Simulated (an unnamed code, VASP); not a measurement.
**One calculation of AlRu, two programs**

```
Al Ru
1.0
     2.99160    0.00000    0.00000
     0.00000    2.99160    0.00000
     0.00000    0.00000    2.99160
Al Ru
1 1
Direct
  0.92909 0.92909 0.79944
  0.50000 0.50000 0.50000
```

Alike in both runs: task single point; functional PBEsol; k mesh 16 × 16 × 16; occupations gaussian, width 0.15 eV; no spin polarisation.

|  | VASP | unnamed code |
| --- | --- | --- |
| version | VASP 6.6.1 | unnamed code |
| potentials or method | VASP PAW PBE potentials, release 64 (Al, Ru_pv) | scalar-relativistic, plane waves, PAW |
| plane-wave cutoff (eV) | 520 | 420 |
| valence electrons in the cell | 17 | 19 |

```tsv
	VASP	unnamed code	unnamed code less VASP
gap on the k mesh at the Fermi level (eV)	none	none	-
rms of the force components (eV/Å)	4.569	4.517	-0.0517
```

VASP's potentials were made for PBE, not for PBEsol. Atom by atom the forces differ by 0.053 eV/Å (rms over components). A gap of «none» marks a metal or a gap that the smearing closes. VASP's potentials hold 17 valence electrons a cell and the unnamed code's 19, so a difference there can come from the potentials and not from the codes.

Time and hardware:

|  | VASP | unnamed code |
| --- | --- | --- |
| wall time | not given | 36 s |
| run on | 1 core | 1 thread |
| processor | Intel Xeon 6975P-C (Granite Rapids) | Intel Xeon at 2.7 GHz |
| launch command | `mpirun -np 1 vasp_std > vasp.out` | `dft run input.yaml --threads 1 --pin off --max-ram 2560MiB --backend cpu --events-out ev --progress --plain --runs-dir out` |

Each run was timed once on a host shared with other jobs, which can slow it. A time includes anything else that the run computed. The unnamed code was a development build.
